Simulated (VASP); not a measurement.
# CsI (Pm-3m) in VASP: further runs

Aim: see how the results for CsI move with the level of theory and the settings. Levels: PBEsol, r2SCAN. Tasks: single point.

Everything below comes from runs of VASP 6.6.1. Logs are shortened: lines on timing, memory, paths and dates and some standing lists are left out, and cuts for length are marked.

## Step 1: The cell of the first run

The structure is cubic, space group Pm-3m (No. 221). The conventional cell has a = 4.466 Å, b = 4.466 Å, c = 4.466 Å, α = 90.00°, β = 90.00°, γ = 90.00°. Within 5.1 Å of Cs (site symmetry m-3m) lie 8 I at 3.87 Å and 6 Cs at 4.47 Å. I (site symmetry m-3m) has 8 Cs at 3.87 Å and 6 I at 4.47 Å within 5.1 Å.

## Step 2: Single point, PBEsol (strained)

Input file INCAR:

```
  PREC = Accurate
  ENCUT = 500
  EDIFF = 1E-6
  ISMEAR = 0
  SIGMA = 0.02
  LREAL = F
  LASPH = T
  NELM = 120
  ALGO = Normal
  ISIF = 2
  LWAVE = F
  LCHARG = F
  GGA = PS
  NBANDS = 15
  GGA_COMPAT = F
```

Input file KPOINTS:

```
Automatic mesh
0
Gamma
  6 6 6
```

Input file POSCAR:

```
CsI
1.0
    4.4660499320      0.0000000000      0.0000000000
    0.0000000000      4.4660499320      0.0000000000
    0.0000000000      0.0000000000      4.4660499320
Cs I
1 1
Direct
    0.0000000000      0.0000000000      0.0000000000
    0.5000000000      0.5000000000      0.5000000000
```

Potentials or basis: VASP PAW PBE potentials, release 64 (Cs_sv, I).

Launch:

```console
$ cat potpaw_PBE.64/Cs_sv/POTCAR potpaw_PBE.64/I/POTCAR > POTCAR
$ mpirun -np 1 vasp_std > vasp.out
```

OUTCAR:

```text
PREC = Accurate
   ENCUT = 500
   EDIFF = 1E-6
   ISMEAR = 0
   LREAL = F
   LASPH = T
   NELM = 120
   ISIF = 2
   GGA = PS

 ion  position               nearest neighbor table
   1  0.000  0.000  0.000-
   2  0.500  0.500  0.500-

  LATTYP: Found a simple cubic cell.
 ALAT       =     4.4660499320

  Lattice vectors:

 A1 = (   4.4660499320,   0.0000000000,   0.0000000000)
 A2 = (   0.0000000000,   4.4660499320,   0.0000000000)
 A3 = (   0.0000000000,   0.0000000000,   4.4660499320)

Analysis of symmetry for initial positions (statically):
=====================================================================
 Subroutine PRICEL returns:
 Original cell was already a primitive cell.

 Routine SETGRP: Setting up the symmetry group for a
 simple cubic supercell.

 Subroutine GETGRP returns: Found 48 space group operations
[... 9 lines left out ...]

 Routine SETGRP: Setting up the symmetry group for a
 simple cubic supercell.

 Subroutine GETGRP returns: Found 48 space group operations
[... 11 lines left out ...]
                                     Primitive cell

  volume of cell :      89.0781

  direct lattice vectors                    reciprocal lattice vectors
     4.466049932  0.000000000  0.000000000     0.223911514  0.000000000  0.000000000
     0.000000000  4.466049932  0.000000000     0.000000000  0.223911514  0.000000000
     0.000000000  0.000000000  4.466049932     0.000000000  0.000000000  0.223911514

  length of vectors
     4.466049932  4.466049932  4.466049932     0.223911514  0.223911514  0.223911514

  position of ions in fractional coordinates (direct lattice)
     0.000000000  0.000000000  0.000000000
     0.500000000  0.500000000  0.500000000

  ion indices of the primitive-cell ions
   primitive index   ion index
                 1           1
                 2           2

----------------------------------------------------------------------------------------

 KPOINTS: Automatic mesh

Automatic generation of k-mesh.
 Grid dimensions read from file:
 generate k-points for:    6    6    6

 Generating k-lattice:

  Cartesian coordinates                     Fractional coordinates (reciprocal lattice)
     0.037318586  0.000000000  0.000000000     0.166666667  0.000000000  0.000000000
     0.000000000  0.037318586  0.000000000     0.000000000  0.166666667  0.000000000
     0.000000000  0.000000000  0.037318586     0.000000000  0.000000000  0.166666667

  Length of vectors
     0.037318586  0.037318586  0.037318586

  Shift w.r.t. Gamma in fractional coordinates (k-lattice)
     0.000000000  0.000000000  0.000000000

 Subroutine IBZKPT returns following result:
 ===========================================

 Found     20 irreducible k-points:

 Following reciprocal coordinates:
            Coordinates               Weight
  0.000000  0.000000  0.000000      1.000000
  0.166667  0.000000  0.000000      6.000000
  0.333333  0.000000  0.000000      6.000000
  0.500000  0.000000  0.000000      3.000000
  0.166667  0.166667  0.000000     12.000000
  0.333333  0.166667  0.000000     24.000000
[... 12 lines left out ...]
  0.500000  0.500000  0.333333      6.000000
  0.500000  0.500000  0.500000      1.000000
   k-points           NKPTS =     20   k-points in BZ     NKDIM =     20   number of bands    NBANDS=     15
   number of dos      NEDOS =    301   number of ions     NIONS =      2
   total plane-waves  NPLWV =  46656
   dimension x,y,z NGX =    36 NGY =   36 NGZ =   36
   dimension x,y,z NGXF=    72 NGYF=   72 NGZF=   72
   ions per type =               1   1
   NGX,Y,Z   is equivalent  to a cutoff of  13.40, 13.40, 13.40 a.u.
   NGXF,Y,Z  is equivalent  to a cutoff of  26.80, 26.80, 26.80 a.u.
 SYSTEM =  unknown system
   PREC   = accura    normal or accurate (medium, high low for compatibility)
   ISTART =      0    job   : 0-new  1-cont  2-samecut
   ICHARG =      2    charge: 1-file 2-atom 10-const
   ISPIN  =      1    spin polarized calculation?
   LNONCOLLINEAR =      F non collinear calculations
   LSORBIT =      F    spin-orbit coupling
   LASPH  =      T    aspherical Exc in radial PAW
   ENCUT  =  500.0 eV  36.75 Ry    6.06 a.u.   8.14  8.14  8.14*2*pi/ulx,y,z
   NELM   =    120;   NELMIN=  2; NELMDL= -5     # of ELM steps
   EDIFF  = 0.1E-05   stopping-criterion for ELM
   LREAL  =      F    real-space projection
   EDIFFG = 0.1E-04   stopping-criterion for IOM
   NSW    =      0    number of steps for IOM
   IBRION =     -1    ionic relax: 0-MD 1-quasi-New 2-CG
   NFREE  =      0    steps in history (QN), initial steepest desc. (CG)
   ISIF   =      2    stress and relaxation
   ISYM   =      2    0-nonsym 1-usesym 2-fastsym
   POTIM  = 0.5000    time-step for ionic-motion
   TEBEG  =    0.0;   TEEND  =   0.0 temperature during run
   PSTRESS=    0.0 pullay stress
   NELECT =      16.0000    total number of electrons
   NUPDOWN=      -1.0000    fix difference up-down
   EMIN   =  10.00;   EMAX   =-10.00  energy-range for DOS
   EFERMI =   0.00;   METHOD = LEGACY
   ISMEAR =     0;   SIGMA  =   0.02  broadening in eV -4-tet -1-fermi 0-gaus
   EFERMI_NEDOS =   21; number of points for ismear=-14 and -15
   IALGO  =     38    algorithm
   IMIX   =      4    mixing-type and parameters
     AMIX     =   0.40;   BMIX     =  1.00
     AMIX_MAG =   1.60;   BMIX_MAG =  1.00
  volume/ion in A,a.u.               =      44.54       300.56
  Fermi-wavevector in a.u.,A,eV,Ry     =   0.923686  1.745514 11.608446  0.853197
  Thomas-Fermi vector in A             =   2.049350
   LORBIT       =      0    0 simple, 1 ext, 2 COOP (PROOUT), +10 PAW based schemes
   GGA     = PS    functional components
   LHFCALC =     F    Hartree Fock is set to
   AEXX    =    0.0000 exact exchange contribution
   IVDW    =     0    specifies the selected vdW correction
   LEPSILON=     F    determine dielectric tensor
   LRPA    =     F    only Hartree local field effects (RPA)
 non-spin polarized calculation
 Gauss-broadening in eV      SIGMA  =   0.02
  energy-cutoff  :      500.00
  volume of cell :       89.08
 maximum number of plane-waves:      2301
 NGX is ok and might be reduce to    36
   NGX = 17   NGY = 17   NGZ = 17

 number of electron      15.9999997 magnetization

 Free energy of the ion-electron system (eV)
  ---------------------------------------------------
  ext. energy  EPLUGINS =         0.00000000
  ---------------------------------------------------
  free energy    TOTEN  =        -5.77077809 eV

  energy without entropy =       -5.77077809  energy(sigma->0) =       -5.77077809

 E-fermi :   1.2547     XC(G=0):  -8.2474

 val. band max:        1.1110594012   @ k =   0.5000   0.5000   0.0000
 cond. band min:       5.0382269467   @ k =   0.0000   0.0000   0.0000
 fundamental gap:      3.9271675455
 Fermi energy:         1.2546714446

 k-point     1 :       0.0000    0.0000    0.0000
  band No.  band energies     occupation
      1     -19.1761      2.00000
      2      -9.6928      2.00000
      3      -5.8499      2.00000
      4      -5.8499      2.00000
      5      -5.8499      2.00000
      6       1.0348      2.00000
      7       1.0348      2.00000
      8       1.0348      2.00000
      9       5.0382      0.00000
     10       5.0701      0.00000
     11       5.0701      0.00000
     12       8.9922      0.00000
     13       8.9922      0.00000
     14       8.9922      0.00000
     15      11.4746      0.00000

 k-point     2 :       0.1667    0.0000    0.0000
  band No.  band energies     occupation
      1     -19.1675      2.00000
      2      -9.6991      2.00000
      3      -5.8958      2.00000
      4      -5.8288      2.00000
      5      -5.8288      2.00000
      6       0.4837      2.00000
      7       0.9828      2.00000
      8       0.9828      2.00000
      9       5.2478      0.00000
     10       5.5718      0.00000
     11       5.8583      0.00000
     12       8.9000      0.00000
     13       8.9000      0.00000
     14       9.1286      0.00000
     15      10.1429      0.00000

 k-point     3 :       0.3333    0.0000    0.0000
  band No.  band energies     occupation
      1     -19.1503      2.00000
      2      -9.7152      2.00000
      3      -5.9685      2.00000
      4      -5.7855      2.00000
      5      -5.7855      2.00000
      6      -0.3276      2.00000
      7       0.8754      2.00000
      8       0.8754      2.00000
      9       5.7414      0.00000
     10       6.8330      0.00000
     11       7.3094      0.00000
     12       8.5768      0.00000
     13       8.9496      0.00000
     14       8.9496      0.00000
     15       9.4724      0.00000

 k-point     4 :       0.5000    0.0000    0.0000
  band No.  band energies     occupation
      1     -19.1417      2.00000
      2      -9.7251      2.00000
      3      -5.9954      2.00000
      4      -5.7634      2.00000
      5      -5.7634      2.00000
      6      -0.6610      2.00000
      7       0.8201      2.00000
      8       0.8201      2.00000
      9       6.1802      0.00000
     10       7.7421      0.00000
     11       7.7671      0.00000
     12       8.0571      0.00000
     13       9.1927      0.00000
     14       9.1927      0.00000
     15       9.7099      0.00000
[... 235 lines left out ...]
 k-point    18 :       0.5000    0.3333    0.3333
  band No.  band energies     occupation
      1     -19.0975      2.00000
      2      -9.4368      2.00000
      3      -6.2049      2.00000
      4      -6.1121      2.00000
      5      -6.0653      2.00000
      6      -0.1900      2.00000
      7      -0.1523      2.00000
      8       0.1602      2.00000
      9       6.8860      0.00000
     10       7.3312      0.00000
     11       7.6165      0.00000
     12       8.9278      0.00000
     13       9.4051      0.00000
     14       9.4389      0.00000
     15      11.3022      0.00000

 k-point    19 :       0.5000    0.5000    0.3333
  band No.  band energies     occupation
      1     -19.0903      2.00000
      2      -9.3949      2.00000
      3      -6.1999      2.00000
      4      -6.1999      2.00000
      5      -6.0538      2.00000
      6      -0.2599      2.00000
      7      -0.2599      2.00000
      8      -0.1033      2.00000
      9       7.2327      0.00000
     10       7.8583      0.00000
     11       7.8583      0.00000
     12       8.4018      0.00000
     13       9.9564      0.00000
     14       9.9564      0.00000
     15      11.2484      0.00000

 k-point    20 :       0.5000    0.5000    0.5000
  band No.  band energies     occupation
      1     -19.0832      2.00000
      2      -9.3610      2.00000
      3      -6.1591      2.00000
      4      -6.1591      2.00000
      5      -6.1591      2.00000
      6      -0.4042      2.00000
      7      -0.4042      2.00000
      8      -0.4042      2.00000
      9       8.3878      0.00000
     10       8.3878      0.00000
     11       8.3878      0.00000
     12       9.2459      0.00000
     13       9.2459      0.00000
     14       9.2459      0.00000
     15      11.3010      0.00000

------------------------ aborting loop because EDIFF is reached ----------------------------------------

  FORCE on cell =-STRESS in cart. coord.  units (eV):
  Direction    XX          YY          ZZ          XY          YZ          ZX
  --------------------------------------------------------------------------------------
  -------------------------------------------------------------------------------------
  Total        0.2463359      0.2463359      0.2463359      0.0000000      0.0000000      0.0000000
  in kB        4.4306506      4.4306506      4.4306506      0.0000000      0.0000000      0.0000000
  external PRESSURE =       4.4306506 kB  Pullay stress =       0.0000000 kB

 VOLUME and BASIS-vectors are now :
 -----------------------------------------------------------------------------
  energy-cutoff  :      500.00
  volume of cell :       89.08
      direct lattice vectors                 reciprocal lattice vectors
     4.466049932  0.000000000  0.000000000     0.223911514  0.000000000  0.000000000
     0.000000000  4.466049932  0.000000000     0.000000000  0.223911514  0.000000000
     0.000000000  0.000000000  4.466049932     0.000000000  0.000000000  0.223911514

 POSITION                                       TOTAL-FORCE (eV/Angst)
 -----------------------------------------------------------------------------------
      0.00000      0.00000      0.00000         0.000000      0.000000      0.000000
      2.23302      2.23302      2.23302         0.000000      0.000000      0.000000
 -----------------------------------------------------------------------------------
    total drift:                                0.000000      0.000000      0.000000

  FREE ENERGIE OF THE ION-ELECTRON SYSTEM (eV)
  ---------------------------------------------------
  free  energy   TOTEN  =        -5.7707780882 eV

  energy  without entropy=       -5.7707780882  energy(sigma->0) =       -5.77077809
```

It took 16 s on 1 thread of Intel Xeon Platinum 8259CL at 2.50GHz (Skylake/Cascade Lake), shared host; peak memory 0.21 GiB.

What came out:

```yaml
Free_energy: -5.7708 eV
Pressure: 0.4 GPa
Band_gap_on_the_k_mesh: 3.93 eV, indirect (least direct gap 4.00 eV)
```

Levels at points of the mesh, in eV from the valence-band top:
| k point | band 4 | band 5 | band 6 | band 7 | band 8 | band 9 | band 10 | band 11 | band 12 | band 13 |
| --- | --- | --- | --- | --- | --- | --- | --- | --- | --- | --- |
| (0.00, 0.00, 0.00) | -6.96 | -6.96 | -0.08 | -0.08 | -0.08 | 3.93 | 3.96 | 3.96 | 7.88 | 7.88 |
| (0.50, 0.00, 0.00) | -6.87 | -6.87 | -1.77 | -0.29 | -0.29 | 5.07 | 6.63 | 6.66 | 6.95 | 8.08 |
| (0.50, 0.50, 0.00) | -7.43 | -6.82 | -0.92 | -0.92 | 0.00 | 4.10 | 4.84 | 6.04 | 6.04 | 9.88 |
| (0.50, 0.50, 0.50) | -7.27 | -7.27 | -1.52 | -1.52 | -1.52 | 7.28 | 7.28 | 7.28 | 8.13 | 8.13 |

Caveat: the cell differs from its parent crystal (strained); the PAW data sets were made with another functional, which shifts forces and pressure a little; spin-orbit coupling is left out, which moves the levels of the heavy elements. A k mesh can miss the band edges.

## Step 3: Single point, r2SCAN (functional r2SCAN, strained)

Input file POSCAR:

```
CsI
1.0
    4.4345397020      0.0000000000      0.0000000000
    0.0000000000      4.4345397020      0.0000000000
    0.0000000000      0.0000000000      4.4345397020
Cs I
1 1
Direct
    0.0000000000      0.0000000000      0.0000000000
    0.5000000000      0.5000000000      0.5000000000
```

Input file INCAR.step1:

```
PREC = Accurate ; ENCUT = 550
ISMEAR = 0 ; SIGMA = 0.02
LREAL = F ; LASPH = T
NELM = 120 ; NBANDS = 15
GGA = PE ; ALGO = Normal
EDIFF = 1E-5 ; LWAVE = T
LCHARG = F ; GGA_COMPAT = F
```

Input file INCAR.step2:

```
PREC = Accurate ; ENCUT = 550
EDIFF = 1E-6 ; ISMEAR = 0
SIGMA = 0.02 ; LREAL = F
LASPH = T ; NELM = 120
ALGO = Normal ; ISIF = 2
LWAVE = F ; LCHARG = F
METAGGA = R2SCAN ; LMIXTAU = T
NBANDS = 15 ; ISTART = 1
GGA_COMPAT = F
```

KPOINTS is that of step 2.

Potentials or basis: VASP PAW PBE potentials, release 64 (Cs_sv, I).

Launch:

```console
$ cat potpaw_PBE.64/Cs_sv/POTCAR potpaw_PBE.64/I/POTCAR > POTCAR
$ cp INCAR.step1 INCAR
$ mpirun -np 1 vasp_std > vasp.out
$ cp INCAR.step2 INCAR
$ mpirun -np 1 vasp_std > vasp.out
```

Wall time 80 s (1 thread of Intel Xeon Platinum 8259CL at 2.50GHz (Skylake/Cascade Lake), shared host); peak memory 0.22 GiB.

It converged, with:

* Free energy: -53.0643 eV
* Pressure: 2.0 GPa
* Band gap on the k mesh: 4.46 eV, indirect (least direct gap 4.53 eV)

Levels at points of the mesh, in eV from the valence-band top:
| k point | band 4 | band 5 | band 6 | band 7 | band 8 | band 9 | band 10 | band 11 | band 12 | band 13 |
| --- | --- | --- | --- | --- | --- | --- | --- | --- | --- | --- |
| (0.00, 0.00, 0.00) | -7.19 | -7.19 | -0.07 | -0.07 | -0.07 | 4.46 | 4.46 | 4.96 | 8.58 | 8.58 |
| (0.50, 0.00, 0.00) | -7.09 | -7.09 | -1.77 | -0.29 | -0.29 | 5.61 | 7.29 | 7.57 | 7.75 | 8.86 |
| (0.50, 0.50, 0.00) | -7.67 | -7.04 | -0.93 | -0.93 | 0.00 | 4.74 | 5.56 | 6.68 | 6.68 | 10.65 |
| (0.50, 0.50, 0.50) | -7.50 | -7.50 | -1.55 | -1.55 | -1.55 | 8.07 | 8.07 | 8.07 | 8.97 | 8.97 |

Caveat: the cell differs from its parent crystal (functional r2SCAN, strained); the PAW data sets were made with another functional, which shifts forces and pressure a little; spin-orbit coupling is left out, which moves the levels of the heavy elements. A k mesh can miss the band edges.

[end of part 1 of 2]
